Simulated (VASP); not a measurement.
Yb: single point with LDA

Yb:

```xyz
1
Lattice="0.0000 2.4511 2.4511 2.4511 0.0000 2.4511 2.4511 2.4511 0.0000" Properties=species:S:1:pos:R:3 pbc="T T T"
Yb    0.0000    0.0000    0.0000
```

```yaml
Program: VASP 6.6.1
Task: single point
Functional: LDA
Potentials_or_basis: VASP PAW PBE potentials, release 64 (Yb)
Cutoff: 600 eV
k_mesh: 7 × 7 × 7
Occupations: gaussian, width 0.05 eV
Spin: no spin polarisation
Dipole_correction: no
Further_INCAR_settings: ALGO = Normal; EDIFF = 1e-06; NBANDS = 18
```

The pressure is -0.2 GPa and the band gap on the k mesh is zero (bands 12 and 13 overlap by 0.06 eV).

Levels at points of the mesh, in eV from the Fermi level:
```csv
k point,band 10,band 11,band 12,band 13,band 14,band 15
"(0.00, 0.00, 0.00)",-0.26,-0.26,-0.26,3.00,3.00,3.00
```

Run time: 20 s on 1 thread of Intel(R) Xeon(R) Processor (Emerald Rapids), with other jobs on the host, peak memory 0.16 GiB.

Caveat: the PAW data sets were made with another functional, which shifts forces and pressure a little; spin-orbit coupling is left out, which moves the levels of the heavy elements. Spin polarisation is off, so any magnetic state and its effect on volume and gap are missing.
